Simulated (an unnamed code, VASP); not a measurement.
## One calculation of Te3O2, two programs

```
CELL_PARAMETERS angstrom
4.01751 0.00000 0.00000
-2.00875 3.47926 0.00000
0.00000 0.00000 7.77036
ATOMIC_POSITIONS crystal
Te 0.00000 0.00000 0.00000
Te 0.33333 0.66667 0.63781
Te 0.66667 0.33333 0.36219
O 0.33333 0.66667 0.91126
O 0.66667 0.33333 0.08874
```

Change from the starting cell: species swapped into the Ga3Pt2 type (P-3m1, No. 164).

Alike in both runs: task relaxation of cell and atoms; functional PBE; k mesh 12 × 12 × 6; occupations gaussian, width 0.1 eV; no spin polarisation.

|  | VASP | unnamed code |
| --- | --- | --- |
| version | VASP 6.6.1 | unnamed code |
| potentials or method | VASP PAW PBE potentials, release 64 (Te, O) | scalar-relativistic, plane waves, PAW |
| plane-wave cutoff (eV) | 600 | 420 |
| valence electrons in the cell | 30 | 60 |

The unnamed code gave:

```
gap on the k mesh at the Fermi level, each at its own relaxed structure (eV)  : none
relaxed volume (Å³/atom)                                                      : 21.74
relaxed length of the cell vector where the two differ most in proportion (Å) : 3.978
```

What did VASP give for the same quantities?

gap on the k mesh at the Fermi level, each at its own relaxed structure (eV): none; relaxed volume (Å³/atom): 21.62; relaxed length of the cell vector where the two differ most in proportion (Å): 3.969.

A gap of «none» marks a metal or a gap that the smearing closes. VASP's potentials hold 30 valence electrons a cell and the unnamed code's 60, so a difference there can come from the potentials and not from the codes.

Spin-orbit coupling is off throughout.

Run times:

- unnamed code: 223 s of wall time on 1 thread of an Arm Neoverse V1, started by `dft run input.yaml --threads 1 --pin off --max-ram 2560MiB --backend cpu --events-out ev --progress --plain --runs-dir out`.

Each time is that of a single run on a shared host, so it is rough. The unnamed code's time covers its whole relaxation, of 9 steps. The unnamed code was a development build. These times show the scale of the cost.
